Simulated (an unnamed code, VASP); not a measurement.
# SrGe2Mo2 in VASP and in the unnamed code

```
Sr Ge Mo
1.0
     3.67048    0.00000    0.00000
     0.00000    3.67048    0.00000
     0.00000    0.00000   10.27087
Sr Ge Mo
1 2 2
Direct
  0.50000 0.50000 0.71274
  0.50000 0.50000 0.01843
  0.50000 0.50000 0.40705
  0.50000 0.00000 0.21274
  0.00000 0.50000 0.21274
```

Alike in both runs: functional PBE; k mesh 4 × 4 × 4; occupations gaussian, width 0.1 eV; no spin polarisation.

The unnamed code relaxed the structure, and its values are those at the end. VASP's run is a single point on that final structure, the one shown.

|  | VASP | unnamed code |
| --- | --- | --- |
| version | VASP 6.6.1 | unnamed code |
| potentials or method | VASP PAW PBE potentials, release 64 (Sr_sv, Ge_d, Mo_sv) | scalar-relativistic, plane waves, PAW |
| plane-wave cutoff (eV) | 520 | 420 |
| valence electrons in the cell | 66 | 66 |

The unnamed code gave:

* gap on the k mesh at the Fermi level (eV): none
* pressure (GPa): 0.0
* rms of the force components (eV/Å): 0.007

Q: What did VASP give for the same quantities?

A: gap on the k mesh at the Fermi level (eV): none; pressure (GPa): 0.2; rms of the force components (eV/Å): 0.012.

A gap of «none» marks a metal or a gap that the smearing closes.

The k mesh is coarse, so the values compare programs but aren't converged.

Run times:

- unnamed code: 72 s of wall time on 1 thread of an Intel Xeon 6975P-C (Granite Rapids), started by `dft run input.yaml --threads 1 --pin off --max-ram 2560MiB --backend cpu --events-out ev --progress --plain --runs-dir out`.

Each run was timed once on a shared host, so it is rough. The unnamed code's time covers its whole relaxation, of 18 steps. The unnamed code was a development build. These times show the scale of the cost.
